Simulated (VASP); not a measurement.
Wanted: the native input for a VASP 6.6.1 run.

| Quantity | Value |
| --- | --- |
| Task | single point |
| Functional | PBE |
| Dispersion | D3(BJ) |
| Potentials or basis | VASP PAW PBE potentials, release 64 (Si, H, O, C) |
| Cutoff | 520 eV |
| k mesh | 1 × 1 × 1 |
| Occupations | gaussian, width 0.03 eV |
| Spin | no spin polarisation |
| Dipole correction | no |
| Further INCAR settings | LREAL = Auto; ALGO = Normal; EDIFF = 1e-06; NBANDS = 152; NELMDL = -8 |

The structure of Si48H20CO lies in POSCAR:

```
Si48H20CO
1.0
    7.6805940000      7.6805940000      0.0000000000
   -7.6805940000      7.6805940000      0.0000000000
    0.0000000000      0.0000000000     23.4276500000
Si H O C
48 20 1 1
Direct
   -0.3131114500      0.3128360700      0.4094449000
   -0.1848287200     -0.3150816600      0.4093199800
    0.0431521200     -0.0418659600      0.4369998900
    0.3151179000      0.1853773000      0.4092548200
   -0.0383725600     -0.4596595900      0.4386737800
    0.1962340000     -0.1961651800      0.4213841600
    0.4591726100      0.0379222200      0.4389194700
    0.5410488700     -0.5410347700      0.4389955900
   -0.1242945300      0.3893806000      0.3770555800
   -0.1117778600     -0.1253088500      0.3773984000
    0.1257364300      0.1124626200      0.3768734300
    0.3889473900      0.3753398300      0.3771155700
    0.1131632800     -0.3720877600      0.3773033000
    0.3715829600     -0.1126583600      0.3767499900
    0.6105747700      0.1238515000      0.3773921200
    0.6248797200     -0.3887624900      0.3771253300
   -0.0000243700      0.2503766100      0.3243454600
    0.0019462100     -0.2503080600      0.3125988900
    0.2500585500     -0.0015844400      0.3121237300
    0.4998061500      0.2496200700      0.3120427600
    0.2496449100     -0.4995311000      0.3248208000
    0.4995873200     -0.2494652600      0.3248143500
    0.7499213100     -0.0001030500      0.3245807200
    0.7499071900     -0.4998360800      0.3119614600
   -0.1268675900      0.1267562200      0.2647534300
   -0.1229259400     -0.3754871500      0.2566900800
    0.1235124500     -0.1237223700      0.2559491100
    0.3755947500      0.1229930300      0.2564503100
    0.1269209800     -0.6265804400      0.2646874900
    0.3733719000     -0.3732575500      0.2648761000
    0.6268366300     -0.1268999700      0.2647590000
    0.6233848100     -0.6237384700      0.2561647800
   -0.2488050900      0.2487507300      0.2023920500
   -0.2509555700     -0.2488623500      0.2025159900
   -0.0041164400      0.0040364900      0.2025921900
    0.2488529300      0.2511412400      0.2024638500
    0.0038062300     -0.5035136400      0.2028016300
    0.2513778900     -0.2513670300      0.2023736900
    0.5037179200     -0.0039195100      0.2027681000
    0.4958902700     -0.4959638300      0.2026727600
   -0.1250000000      0.3750000000      0.1455080000
   -0.1250000000     -0.1250000000      0.1455080000
    0.1250000000      0.1250000000      0.1455080000
    0.3750000000      0.3750000000      0.1455080000
    0.1250000000     -0.3750000000      0.1455080000
    0.3750000000     -0.1250000000      0.1455080000
    0.6250000000      0.1250000000      0.1455080000
    0.6250000000     -0.3750000000      0.1455080000
   -0.0483720000      0.2983720000      0.1067120000
   -0.2016280000      0.4516280000      0.1067120000
   -0.0483720000     -0.2016280000      0.1067120000
   -0.2016280000     -0.0483720000      0.1067120000
    0.2016280000      0.0483720000      0.1067120000
    0.0483720000      0.2016280000      0.1067120000
    0.4516280000      0.2983720000      0.1067120000
    0.2983720000      0.4516280000      0.1067120000
    0.2016280000     -0.4516280000      0.1067120000
    0.0483720000     -0.2983720000      0.1067120000
    0.4516280000     -0.2016280000      0.1067120000
    0.2983720000     -0.0483720000      0.1067120000
    0.7016280000      0.0483720000      0.1067120000
    0.5483720000      0.2016280000      0.1067120000
    0.7016280000     -0.4516280000      0.1067120000
    0.5483720000     -0.2983720000      0.1067120000
    0.1341025200     -0.1078613600      0.5079634300
    0.4194886500     -0.2297384400      0.5017771200
    0.3523896600     -0.3722100300      0.4897965700
    0.3455088700     -0.3073909300      0.5581547100
    0.2324842200     -0.2319008600      0.4965423700
    0.3454055800     -0.2880702500      0.5126780800
```

These files were run (other wordings do the same):

INCAR

```
ALGO = Normal
EDIFF = 1E-6
ENCUT = 520
GGA = PE
GGA_COMPAT = False
ISIF = 2
ISMEAR = 0
IVDW = 12
LASPH = True
LCHARG = False
LREAL = Auto
LWAVE = False
NBANDS = 152
NELM = 120
NELMDL = -8
PREC = Accurate
SIGMA = 0.03
```

KPOINTS

```
k-points
0
Gamma
  1 1 1
```

Potentials or basis: VASP PAW PBE potentials, release 64 (Si, H, O, C).

Command:

```bash
$ cat potpaw_PBE.64/Si/POTCAR potpaw_PBE.64/H/POTCAR potpaw_PBE.64/O/POTCAR potpaw_PBE.64/C/POTCAR > POTCAR
$ mpirun -np 1 vasp_gam > vasp.out
```

It gave:

* Largest force: 2.224 eV/Å
* Dispersion energy per atom: -0.184 eV

Caveat: the k points lie up to 0.58 Å⁻¹ apart; there is no dipole correction, which matters where the two faces differ.

Run time: 36 min on 1 thread of Oxide Virtual Turin-like Processor, on a shared host, peak memory 2 GiB.
